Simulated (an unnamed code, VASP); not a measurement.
**One calculation of SnO2, two programs**

```
Sn O
1.0
     3.21567    1.85657    4.11087
    -3.21567    1.85657    4.11087
     0.00000   -3.71313    4.11087
Sn O
4 8
Direct
  0.86479 0.86479 0.86479
  0.36479 0.36479 0.86479
  0.36479 0.86479 0.36479
  0.86479 0.36479 0.36479
  0.11905 0.61905 0.61905
  0.61905 0.11905 0.61905
  0.61905 0.61905 0.11905
  0.61052 0.61052 0.61052
  0.11905 0.11905 0.11905
  0.11052 0.11052 0.61052
  0.11052 0.61052 0.11052
  0.61052 0.11052 0.11052
```

Alike in both runs: functional PBEsol; dispersion D3(BJ); k mesh 6 × 6 × 6; occupations gaussian, width 0.02 eV; no spin polarisation.

The unnamed code relaxed the structure, and its values are those at the end. VASP's run is a single point on that final structure, the one shown.

```csv
,VASP,unnamed code
version,VASP 6.6.1,unnamed code
potentials or method,"VASP PAW PBE potentials, release 64 (Sn_d, O)","scalar-relativistic, plane waves, PAW"
plane-wave cutoff (eV),520,420
valence electrons in the cell,104,104
```

|  | VASP | unnamed code | unnamed code less VASP |
| --- | --- | --- | --- |
| gap on the k mesh at the Fermi level (eV) | 1.50 | 1.52 | +0.019 |
| least direct gap on the mesh (eV) | 1.50 | 1.52 | +0.019 |
| pressure (GPa) | 0.7 | 0.0 | -0.67 |
| rms of the force components (eV/Å) | 0.024 | 0.000 | -0.0237 |

VASP's potentials were made for PBE, not for PBEsol. The unnamed code's warnings: structure snapped to symmetry.

Run times:

- unnamed code: 25 s of wall time on 4 threads of an Arm Neoverse N1, started by `dft run input.yaml --threads 4 --pin off --max-ram 8192MiB --backend cpu --events-out ev --progress --plain --runs-dir out`.

Each time is that of a single run on a host shared with other jobs, which can slow it. The unnamed code's time covers its whole relaxation, of 2 steps. The unnamed code was a development build. These times show the scale of the cost.
